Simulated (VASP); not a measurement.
Write the native input for VASP 6.6.1 that does the following.

* Task: single point
* Functional: PBE
* Potentials or basis: VASP PAW PBE potentials, release 64 (Zr_sv, S)
* Cutoff: 400 eV
* k mesh: 8 × 8 × 1
* Occupations: fermi-dirac, width 0.05 eV
* Spin: no spin polarisation
* Dipole correction: yes
* Further INCAR settings: ALGO = Normal; EDIFF = 1e-06; NBANDS = 42; NELMDL = -8

The structure of Zr4S3 lies in POSCAR:

```
Zr4S3
1.0
    3.7123106012      0.0000000000      0.0000000000
   -1.8561553006      3.2149552874      0.0000000000
    0.0000000000      0.0000000000     24.0932667397
Zr S
4 3
Direct
    0.6666666667      0.3333333333      0.3112902904
    0.3333333333      0.6666666667      0.4370967635
    0.0000000000      0.0000000000      0.5629032365
    0.6666666667      0.3333333333      0.6887097096
    0.0000000000      0.0000000000      0.3741935269
    0.6666666667      0.3333333333      0.5000000000
    0.3333333333      0.6666666667      0.6258064731
```

The input as run:

INCAR

```
SYSTEM = Zr4S3
  PREC = Accurate
  ENCUT = 400
  EDIFF = 1E-6
  ISMEAR = -1
  SIGMA = 0.05
  LREAL = .FALSE.
  LASPH = .TRUE.
  NELM = 120
  ALGO = Normal
  ISIF = 2
  LWAVE = .FALSE.
  LCHARG = .TRUE.
  LDIPOL = .TRUE.
  IDIPOL = 3
  DIPOL = 0.5 0.5 0.500
  GGA = PE
  LELF = .TRUE.
  LVHAR = .TRUE.
  LVACPOTAV = .TRUE.
  NBANDS = 42
  GGA_COMPAT = .FALSE.
  NELMDL = -8
```

KPOINTS

```
regular mesh
0
G
  8 8 1
  0 0 0
```

Potentials or basis: VASP PAW PBE potentials, release 64 (Zr_sv, S).

The run is started by

```sh
$ cat potpaw_PBE.64/Zr_sv/POTCAR potpaw_PBE.64/S/POTCAR > POTCAR
$ mpirun -np 1 vasp_std > vasp.out
```

It gave:

* Largest force: 1.428 eV/Å
* Band gap on the k mesh: zero (bands 33 and 34 overlap by 0.57 eV)

It took 3.8 min on 1 thread of Intel Xeon 8481C, with other jobs on the host, peak memory 0.31 GiB.
